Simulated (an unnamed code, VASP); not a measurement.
# CuCl: VASP beside the unnamed code

```xyz
2
Lattice="1.9053 1.1000 3.0543 -1.9053 1.1000 3.0543 0.0000 -2.2000 3.0543" Properties=species:S:1:pos:R:3 pbc="T T T"
Cu    0.0000    0.0000    0.1036
Cl    0.0000    0.0000    6.9244
```

Alike in both runs: task single point; functional PBE; k mesh 3 × 3 × 3; occupations gaussian, width 0.47 eV; no spin polarisation.

```csv
,VASP,unnamed code
version,VASP 6.6.1,unnamed code
potentials or method,"VASP PAW PBE potentials, release 64 (Cu, Cl), cutoff 600 eV","scalar-relativistic, plane waves, PAW"
valence electrons in the cell,18,26
```

VASP gave:

* gap on the k mesh at the Fermi level (eV): 0.62
* least direct gap on the mesh (eV): 0.62
* pressure (GPa): 3.1
* traceless stress, the component that is largest in VASP (GPa): 0.17

Task: Which values does the unnamed code return?

Result: gap on the k mesh at the Fermi level (eV): 0.61; least direct gap on the mesh (eV): 0.61; pressure (GPa): 2.9; traceless stress, the component that is largest in VASP (GPa): 0.18.

With one functional, cell and mesh, what is left measures potentials, basis and numerics. VASP's potentials hold 18 valence electrons a cell and the unnamed code's 26, so a difference there can come from the potentials and not from the codes.

The k mesh is coarse, so the values compare programs but aren't converged.

Time and hardware:

|  | VASP | unnamed code |
| --- | --- | --- |
| wall time | not given | 2.4 s |
| run on | 1 core | 1 thread |
| processor | Intel Xeon 8259CL | not recorded |
| launch command | `mpirun -np 1 vasp_std > vasp.out` | `dft run input.yaml --threads 1 --pin off --max-ram 1331MiB --backend cpu --events-out ev --progress --plain --runs-dir out` |

Each time is that of a single run on a shared host, so it is rough. A run may also have computed things that aren't shown. The unnamed code was a development build. These times show the scale of the cost.
